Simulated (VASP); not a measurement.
# RbReB2 (P4mm) in VASP: single point with PBE

Aim: the single point of RbReB2 with PBE.

Program: VASP 6.6.1. These are calculated values, not measurements. Logs are shortened: lines on timing, memory, paths and dates and some standing lists are left out, and cuts for length are marked.

## 1. The cell of the first run

It takes space group P4mm (No. 99, tetragonal). The conventional cell has a = 3.794 Å, b = 3.794 Å, c = 7.089 Å, α = 90.00°, β = 90.00°, γ = 90.00°. Within 4.7 Å of Rb (site symmetry 4mm) lie 8 B at 3.45 to 4.62 Å and 2 Re at 3.54 to 3.55 Å and 4 Rb at 3.79 Å. Within 2.7 Å of Re (site symmetry 4mm) lie 4 B at 2.01 Å. Within 2.7 Å of B (site symmetry 2mm) lie 2 Re at 2.01 Å and 4 B at 2.68 Å.

The cell was generated, and may not be a known phase.

## 2. Single point, PBE

Contents of INCAR:

```
PREC = Accurate
ENCUT = 560
EDIFF = 1E-6
ISMEAR = 0
SIGMA = 0.1
LREAL = False
LASPH = True
NELM = 120
ALGO = Normal
ISIF = 2
LWAVE = False
LCHARG = False
GGA = PE
NBANDS = 23
GGA_COMPAT = False
```

Contents of KPOINTS:

```
Automatic mesh
0
Gamma
  12 12 8
```

Contents of POSCAR:

```
RbReB2
1.0
    3.7938170295      0.0000000000      0.0000000000
    0.0000000000      3.7938170295      0.0000000000
    0.0000000000      0.0000000000      7.0893890095
Rb Re B
1 1 2
Direct
    0.0000000000      0.0000000000      0.4617914565
    0.0000000000      0.0000000000      0.9613791310
    0.0000000000      0.5000000000      0.8674660112
    0.5000000000      0.0000000000      0.8674660112
```

Potentials or basis: VASP PAW PBE potentials, release 64 (Rb_sv, Re_sv_GW, B).

The run is started by

```console
> cat potpaw_PBE.64/Rb_sv/POTCAR potpaw_PBE.64/Re_sv_GW/POTCAR potpaw_PBE.64/B/POTCAR > POTCAR
> mpirun -np 1 vasp_std > vasp.out
```

OUTCAR:

```text
PREC = Accurate
   ENCUT = 560
   EDIFF = 1E-6
   ISMEAR = 0
   LREAL = False
   LASPH = True
   NELM = 120
   ISIF = 2
   GGA = PE

 ion  position               nearest neighbor table
   1  0.000  0.000  0.462-   3 3.45   4 3.45   3 3.45   4 3.45   2 3.54   2 3.55
   2  0.000  0.000  0.961-   3 2.01   4 2.01   3 2.01   4 2.01   1 3.54   1 3.55
   3  0.000  0.500  0.867-   2 2.01   2 2.01   1 3.45   1 3.45
   4  0.500  0.000  0.867-   2 2.01   2 2.01   1 3.45   1 3.45

  LATTYP: Found a simple tetragonal cell.
 ALAT       =     3.7938170295
 C/A-ratio  =     1.8686691937

  Lattice vectors:

 A1 = (   3.7938170295,   0.0000000000,   0.0000000000)
 A2 = (   0.0000000000,   3.7938170295,   0.0000000000)
 A3 = (   0.0000000000,   0.0000000000,   7.0893890095)

Analysis of symmetry for initial positions (statically):
=====================================================================
 Subroutine PRICEL returns:
 Original cell was already a primitive cell.

 Routine SETGRP: Setting up the symmetry group for a
 simple tetragonal supercell.

 Subroutine GETGRP returns: Found  8 space group operations
 (whereof  8 operations were pure point group operations)
 out of a pool of 16 trial point group operations.

The static configuration has the point symmetry C_4v.

Analysis of symmetry for dynamics (positions and initial velocities):
=====================================================================
 Subroutine PRICEL returns:
 Original cell was already a primitive cell.

 Routine SETGRP: Setting up the symmetry group for a
 simple tetragonal supercell.

 Subroutine GETGRP returns: Found  8 space group operations
 (whereof  8 operations were pure point group operations)
 out of a pool of 16 trial point group operations.

The dynamic configuration has the point symmetry C_4v.

 Subroutine INISYM returns: Found  8 space group operations
 (whereof  8 operations are pure point group operations),
 and found     1 'primitive' translations

----------------------------------------------------------------------------------------

                                     Primitive cell

  volume of cell :     102.0379

  direct lattice vectors                    reciprocal lattice vectors
     3.793817029  0.000000000  0.000000000     0.263586776  0.000000000  0.000000000
     0.000000000  3.793817029  0.000000000     0.000000000  0.263586776  0.000000000
     0.000000000  0.000000000  7.089389009     0.000000000  0.000000000  0.141055879

  length of vectors
     3.793817029  3.793817029  7.089389009     0.263586776  0.263586776  0.141055879

  position of ions in fractional coordinates (direct lattice)
     0.000000000  0.000000000  0.461791457
     0.000000000  0.000000000  0.961379131
     0.000000000  0.500000000  0.867466011
     0.500000000  0.000000000  0.867466011

  ion indices of the primitive-cell ions
   primitive index   ion index
                 1           1
                 2           2
                 3           3
                 4           4

----------------------------------------------------------------------------------------

 KPOINTS: Automatic mesh

Automatic generation of k-mesh.
 Grid dimensions read from file:
 generate k-points for:   12   12    8

 Generating k-lattice:

  Cartesian coordinates                     Fractional coordinates (reciprocal lattice)
     0.021965565  0.000000000  0.000000000     0.083333333  0.000000000  0.000000000
     0.000000000  0.021965565  0.000000000     0.000000000  0.083333333  0.000000000
     0.000000000  0.000000000  0.017631985     0.000000000  0.000000000  0.125000000

  Length of vectors
     0.021965565  0.021965565  0.017631985

  Shift w.r.t. Gamma in fractional coordinates (k-lattice)
     0.000000000  0.000000000  0.000000000

 Subroutine IBZKPT returns following result:
 ===========================================

 Found    140 irreducible k-points:

 Following reciprocal coordinates:
            Coordinates               Weight
  0.000000  0.000000  0.000000      1.000000
  0.083333  0.000000  0.000000      4.000000
  0.166667  0.000000  0.000000      4.000000
  0.250000  0.000000  0.000000      4.000000
  0.333333  0.000000  0.000000      4.000000
  0.416667  0.000000  0.000000      4.000000
[... 16 lines left out ...]
  0.333333  0.333333  0.000000      4.000000
  0.416667  0.333333  0.000000      8.000000
 [... further k-points ...]
   k-points           NKPTS =    140   k-points in BZ     NKDIM =    140   number of bands    NBANDS=     23
   number of dos      NEDOS =    301   number of ions     NIONS =      4
   total plane-waves  NPLWV =  50400
   dimension x,y,z NGX =    30 NGY =   30 NGZ =   56
   dimension x,y,z NGXF=    60 NGYF=   60 NGZF=  112
   ions per type =               1   1   2
   NGX,Y,Z   is equivalent  to a cutoff of  13.15, 13.15, 13.13 a.u.
   NGXF,Y,Z  is equivalent  to a cutoff of  26.29, 26.29, 26.26 a.u.
 SYSTEM =  unknown system
   PREC   = accura    normal or accurate (medium, high low for compatibility)
   ISTART =      0    job   : 0-new  1-cont  2-samecut
   ICHARG =      2    charge: 1-file 2-atom 10-const
   ISPIN  =      1    spin polarized calculation?
   LNONCOLLINEAR =      F non collinear calculations
   LSORBIT =      F    spin-orbit coupling
   LASPH  =      T    aspherical Exc in radial PAW
   ENCUT  =  560.0 eV  41.16 Ry    6.42 a.u.   7.32  7.32 13.68*2*pi/ulx,y,z
   NELM   =    120;   NELMIN=  2; NELMDL= -5     # of ELM steps
   EDIFF  = 0.1E-05   stopping-criterion for ELM
   LREAL  =      F    real-space projection
   EDIFFG = 0.1E-04   stopping-criterion for IOM
   NSW    =      0    number of steps for IOM
   IBRION =     -1    ionic relax: 0-MD 1-quasi-New 2-CG
   NFREE  =      0    steps in history (QN), initial steepest desc. (CG)
   ISIF   =      2    stress and relaxation
   ISYM   =      2    0-nonsym 1-usesym 2-fastsym
   POTIM  = 0.5000    time-step for ionic-motion
   TEBEG  =    0.0;   TEEND  =   0.0 temperature during run
   PSTRESS=    0.0 pullay stress
   NELECT =      30.0000    total number of electrons
   NUPDOWN=      -1.0000    fix difference up-down
   EMIN   =  10.00;   EMAX   =-10.00  energy-range for DOS
   EFERMI =   0.00;   METHOD = LEGACY
   ISMEAR =     0;   SIGMA  =   0.10  broadening in eV -4-tet -1-fermi 0-gaus
   EFERMI_NEDOS =   21; number of points for ismear=-14 and -15
   IALGO  =     38    algorithm
   IMIX   =      4    mixing-type and parameters
     AMIX     =   0.40;   BMIX     =  1.00
     AMIX_MAG =   1.60;   BMIX_MAG =  1.00
  volume/ion in A,a.u.               =      25.51       172.15
  Fermi-wavevector in a.u.,A,eV,Ry     =   1.088583  2.057123 16.123068  1.185012
  Thomas-Fermi vector in A             =   2.224767
   LORBIT       =      0    0 simple, 1 ext, 2 COOP (PROOUT), +10 PAW based schemes
   GGA     = PE    functional components
   LHFCALC =     F    Hartree Fock is set to
   AEXX    =    0.0000 exact exchange contribution
   IVDW    =     0    specifies the selected vdW correction
   LEPSILON=     F    determine dielectric tensor
   LRPA    =     F    only Hartree local field effects (RPA)
 non-spin polarized calculation
 Gauss-broadening in eV      SIGMA  =   0.10
  energy-cutoff  :      560.00
  volume of cell :      102.04
 maximum number of plane-waves:      3111
 NGX is ok and might be reduce to    30

 number of electron      29.9999999 magnetization

 Free energy of the ion-electron system (eV)
  ---------------------------------------------------
  ext. energy  EPLUGINS =         0.00000000
  ---------------------------------------------------
  free energy    TOTEN  =       -24.32033579 eV

  energy without entropy =      -24.31455514  energy(sigma->0) =      -24.31744546

 E-fermi :   2.5036     XC(G=0):  -8.3184

 val. band max:        2.5022319217   @ k =   0.3333   0.2500   0.0000
 cond. band min:       2.5428418087   @ k =   0.4167   0.0000   0.5000
 fundamental gap:      0.0406098871
 Fermi energy:         2.5036485357

 k-point     1 :       0.0000    0.0000    0.0000
  band No.  band energies     occupation
      1     -76.6747      2.00000
      2     -38.6457      2.00000
      3     -38.6457      2.00000
      4     -38.5976      2.00000
      5     -26.0408      2.00000
      6     -10.0292      2.00000
[... 15 lines left out ...]
     22       8.6673      0.00000
     23       8.6930      0.00000

 k-point     2 :       0.0833    0.0000    0.0000
  band No.  band energies     occupation
      1     -76.6746      2.00000
      2     -38.6468      2.00000
      3     -38.6454      2.00000
      4     -38.5977      2.00000
      5     -26.0375      2.00000
      6     -10.0230      2.00000
[... 15 lines left out ...]
     22       8.6626      0.00000
     23       8.7135      0.00000

 k-point     3 :       0.1667    0.0000    0.0000
  band No.  band energies     occupation
      1     -76.6747      2.00000
      2     -38.6497      2.00000
      3     -38.6451      2.00000
      4     -38.5978      2.00000
      5     -26.0284      2.00000
      6     -10.1250      2.00000
[... 15 lines left out ...]
     22       8.2815      0.00000
     23       8.6386      0.00000

 k-point     4 :       0.2500    0.0000    0.0000
  band No.  band energies     occupation
      1     -76.6746      2.00000
      2     -38.6534      2.00000
      3     -38.6445      2.00000
      4     -38.5979      2.00000
      5     -26.0158      2.00000
      6     -10.2892      2.00000
[... 15 lines left out ...]
     22       7.8734      0.00000
     23       8.5542      0.00000

 k-point     5 :       0.3333    0.0000    0.0000
  band No.  band energies     occupation
      1     -76.6745      2.00000
      2     -38.6572      2.00000
      3     -38.6440      2.00000
      4     -38.5980      2.00000
      5     -26.0033      2.00000
      6     -10.4464      2.00000
[... 15 lines left out ...]
     22       7.8954      0.00000
     23       8.3176      0.00000

 k-point     6 :       0.4167    0.0000    0.0000
  band No.  band energies     occupation
      1     -76.6745      2.00000
      2     -38.6602      2.00000
      3     -38.6437      2.00000
      4     -38.5981      2.00000
      5     -25.9940      2.00000
      6     -10.5575      2.00000
[... 15 lines left out ...]
     22       8.0134      0.00000
     23       8.0598      0.00000

 k-point     7 :       0.5000    0.0000    0.0000
  band No.  band energies     occupation
      1     -76.6746      2.00000
      2     -38.6613      2.00000
      3     -38.6436      2.00000
      4     -38.5982      2.00000
      5     -25.9906      2.00000
      6     -10.5974      2.00000
[... 353 lines left out ...]
     22       7.4014      0.00000
     23       7.7178      0.00000

 k-point    21 :       0.4167    0.2500    0.0000
  band No.  band energies     occupation
      1     -76.6745      2.00000
      2     -38.6590      2.00000
      3     -38.6516      2.00000
      4     -38.5982      2.00000
      5     -25.9699      2.00000
      6     -10.5080      2.00000
[... 15 lines left out ...]
     22       7.1654      0.00000
     23       8.0304      0.00000

 k-point    22 :       0.5000    0.2500    0.0000
  band No.  band energies     occupation
      1     -76.6745      2.00000
      2     -38.6600      2.00000
      3     -38.6514      2.00000
      4     -38.5982      2.00000
      5     -25.9666      2.00000
      6     -10.5466      2.00000
[... 15 lines left out ...]
     22       7.0759      0.00000
     23       8.3365      0.00000

 k-point    23 :       0.3333    0.3333    0.0000
  band No.  band energies     occupation
      1     -76.6745      2.00000
      2     -38.6558      2.00000
      3     -38.6556      2.00000
      4     -38.5982      2.00000
      5     -25.9667      2.00000
      6     -10.3865      2.00000
[... 15 lines left out ...]
     22       7.4384      0.00000
     23       7.4950      0.00000

 k-point    24 :       0.4167    0.3333    0.0000
  band No.  band energies     occupation
      1     -76.6744      2.00000
      2     -38.6585      2.00000
      3     -38.6552      2.00000
      4     -38.5982      2.00000
      5     -25.9578      2.00000
      6     -10.4828      2.00000
[... 15 lines left out ...]
     22       7.2890      0.00000
     23       7.6345      0.00000

 [... further k-points ...]
[... 5 lines left out ...]
  --------------------------------------------------------------------------------------
  -------------------------------------------------------------------------------------
  Total       -0.1284976     -0.1284976     -0.1370018      0.0000000      0.0000000      0.0000000
  in kB       -2.0176409     -2.0176409     -2.1511731      0.0000000      0.0000000      0.0000000
  external PRESSURE =      -2.0621517 kB  Pullay stress =       0.0000000 kB

 VOLUME and BASIS-vectors are now :
 -----------------------------------------------------------------------------
  energy-cutoff  :      560.00
  volume of cell :      102.04
      direct lattice vectors                 reciprocal lattice vectors
     3.793817029  0.000000000  0.000000000     0.263586776  0.000000000  0.000000000
     0.000000000  3.793817029  0.000000000     0.000000000  0.263586776  0.000000000
     0.000000000  0.000000000  7.089389009     0.000000000  0.000000000  0.141055879

 POSITION                                       TOTAL-FORCE (eV/Angst)
 -----------------------------------------------------------------------------------
      0.00000      0.00000      3.27382         0.000000     -0.000000     -0.003076
      0.00000      0.00000      6.81559         0.000000      0.000000      0.001730
      0.00000      1.89691      6.14980         0.000000     -0.000000      0.000673
      1.89691      0.00000      6.14980         0.000000     -0.000000      0.000673
 -----------------------------------------------------------------------------------
    total drift:                               -0.000000      0.000000      0.000371

  FREE ENERGIE OF THE ION-ELECTRON SYSTEM (eV)
  ---------------------------------------------------
  free  energy   TOTEN  =       -24.3203357879 eV

  energy  without entropy=      -24.3145551412  energy(sigma->0) =      -24.31744546
```

It took 3.1 min on 1 thread of Intel Xeon 6975P-C (Granite Rapids), shared host; peak memory 0.52 GiB.

What came out:

```
Free energy            : -24.3203 eV
Pressure               : -0.2 GPa
Largest force          : 0.003 eV/Å
Band gap on the k mesh : zero (bands 15 and 16 overlap by 0.86 eV)
```

Forces on the atoms (eV/Å):
```
Rb   0.000  0.000 -0.003
Re   0.000  0.000  0.002
B    0.000  0.000  0.001
B    0.000  0.000  0.001
```

Caveat: spin-orbit coupling is left out, which moves the levels of the heavy elements.

The gap in the log of VASP goes by the Fermi energy; the results here count the filled bands.